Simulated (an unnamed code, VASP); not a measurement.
## One calculation of YN, two programs

```
Y N
1.0
     0.00000    2.43850    2.43850
     2.43850    0.00000    2.43850
     2.43850    2.43850    0.00000
Y N
1 1
Direct
  0.00000 0.00000 0.00000
  0.50000 0.50000 0.50000
```

Alike in both runs: task single point; functional PBE; k mesh 9 × 9 × 9; occupations gaussian, width 0.018 eV; no spin polarisation.

|  | VASP | unnamed code |
| --- | --- | --- |
| version | VASP 6.6.1 | unnamed code |
| potentials or method | VASP PAW PBE potentials, release 64 (Y_sv, N) | unnamed-code PAW |
| plane-wave cutoff (eV) | 600 | 420 |
| valence electrons in the cell | 16 | 16 |

The unnamed code gave:

```
gap on the k mesh at the Fermi level (eV) : 0.24
least direct gap on the mesh (eV)         : 0.64
pressure (GPa)                            : 3.0
```

Estimate VASP's values.

gap on the k mesh at the Fermi level (eV): 0.23; least direct gap on the mesh (eV): 0.64; pressure (GPa): 2.7.

With one functional, cell and mesh, what is left measures potentials, basis and numerics.

Noted on the unnamed code's run: odd divisions of the mesh miss points on the zone boundary, where band edges often lie, so the gap on the mesh can be too wide.

Cost of the runs:

|  | VASP | unnamed code |
| --- | --- | --- |
| wall time | not given | 0.46 s |
| run on | 1 core | 2 threads |
| processor | Intel Xeon 6975P-C (Granite Rapids) | Arm Neoverse V2 |
| launch command | `mpirun -np 1 vasp_std > vasp.out` | `dft run input.yaml --threads 2 --pin off --max-ram 5632MiB --backend cpu --events-out ev --progress --plain --runs-dir out` |

Each run was timed once on a shared host, so it is rough. A time includes anything else that the run computed. The unnamed code was a development build. These times show the scale of the cost.
